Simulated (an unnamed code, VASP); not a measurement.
## NaCaSeCl: VASP beside the unnamed code

```
Na Cl Ca Se
1.0
     4.09441    0.00000    0.00000
     0.00000    4.09441    0.00000
     0.00000    0.00000   22.46224
Na Cl Ca Se
4 4 4 4
Direct
  0.00000 0.00000 0.99857
  0.50000 0.50000 0.11870
  0.00000 0.00000 0.23887
  0.50000 0.50000 0.35899
  0.50000 0.50000 0.99832
  0.00000 0.00000 0.11868
  0.50000 0.50000 0.23889
  0.00000 0.00000 0.35925
  0.00000 0.00000 0.48480
  0.50000 0.50000 0.61390
  0.00000 0.00000 0.74366
  0.50000 0.50000 0.87276
  0.50000 0.50000 0.48453
  0.00000 0.00000 0.61392
  0.50000 0.50000 0.74364
  0.00000 0.00000 0.87304
```

Alike in both runs: functional LDA; k mesh 6 × 6 × 2; occupations gaussian, width 0.03 eV; no spin polarisation.

The unnamed code relaxed the structure, and its values are those at the end. VASP's run is a single point on that final structure, the one shown.

```csv
,VASP,unnamed code
version,VASP 6.6.1,unnamed code
potentials or method,"VASP PAW LDA potentials, release 64 (Na_pv, Cl, Ca_sv, Se), cutoff 400 eV","scalar-relativistic, plane waves, PAW"
valence electrons in the cell,120,168
```

|  | VASP | unnamed code | unnamed code less VASP |
| --- | --- | --- | --- |
| gap on the k mesh at the Fermi level (eV) | 1.94 | 1.95 | +0.017 |
| least direct gap on the mesh (eV) | 1.94 | 1.95 | +0.017 |
| rms of the force components (eV/Å) | 0.004 | 0.004 | -0.0003 |

The unnamed code warns that its potentials were made for another functional, while VASP's fit it. LDA's correlation is that of Perdew and Zunger in VASP and of Perdew and Wang (1992) in the unnamed code. VASP's potentials hold 120 valence electrons a cell and the unnamed code's 168, so a difference there can come from the potentials and not from the codes.

Cost of the runs:

- unnamed code: 29 s of wall time on 4 threads of an Intel Xeon 6975P-C (Granite Rapids), started by `dft run input.yaml --threads 4 --pin off --max-ram 12288MiB --backend cpu --events-out ev --progress --plain --runs-dir out`.

Each run was timed once on a host shared with other jobs, which can slow it. The unnamed code's time covers its whole relaxation, of 4 steps. The unnamed code was a development build. These times show the scale of the cost.
